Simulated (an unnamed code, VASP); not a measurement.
**Ge: VASP beside the unnamed code**

```xyz
4
Lattice="2.7146 -2.6733 0.0086 2.6963 2.6549 -0.0578 -0.0490 -0.0663 5.2336" Properties=species:S:1:pos:R:3 pbc="T T T"
Ge    2.6850   -1.3440    0.0180
Ge    2.6421   -1.3625    2.6846
Ge    2.6941    1.3380   -0.0311
Ge    2.7514    1.2655    2.4638
```

Change from the starting cell: cell x2, atoms moved at random (sigma 0.05 Å) and cell strained at random (1.5 %), then relaxed without symmetry.

Alike in both runs: task relaxation of cell and atoms; functional PBE; k mesh 6 × 6 × 4; occupations gaussian, width 0.2 eV; no spin polarisation.

|  | VASP | unnamed code |
| --- | --- | --- |
| version | VASP 6.6.1 | unnamed code |
| potentials or method | VASP PAW PBE potentials, release 64 (Ge_d) | scalar-relativistic, plane waves, PAW |
| plane-wave cutoff (eV) | 600 | 420 |
| valence electrons in the cell | 56 | 56 |

VASP gave:

```
gap on the k mesh at the Fermi level, each at its own relaxed structure (eV)  : none
relaxed volume (Å³/atom)                                                      : 20.06
relaxed length of the cell vector where the two differ most in proportion (Å) : 3.806
```

Q: Estimate the unnamed code's values.

A: gap on the k mesh at the Fermi level, each at its own relaxed structure (eV): none; relaxed volume (Å³/atom): 20.04; relaxed length of the cell vector where the two differ most in proportion (Å): 3.799.

A gap of «none» marks a metal or a gap that the smearing closes.

How long it took:

- unnamed code: 166 s of wall time on 1 thread of an Arm Neoverse V2, started by `dft run input.yaml --threads 1 --pin off --max-ram 2560MiB --backend cpu --events-out ev --progress --plain --runs-dir out`.

Each time is that of a single run on a host shared with other jobs, which can slow it. The unnamed code's time covers its whole relaxation, of 10 steps. The unnamed code was a development build. These times show the scale of the cost.
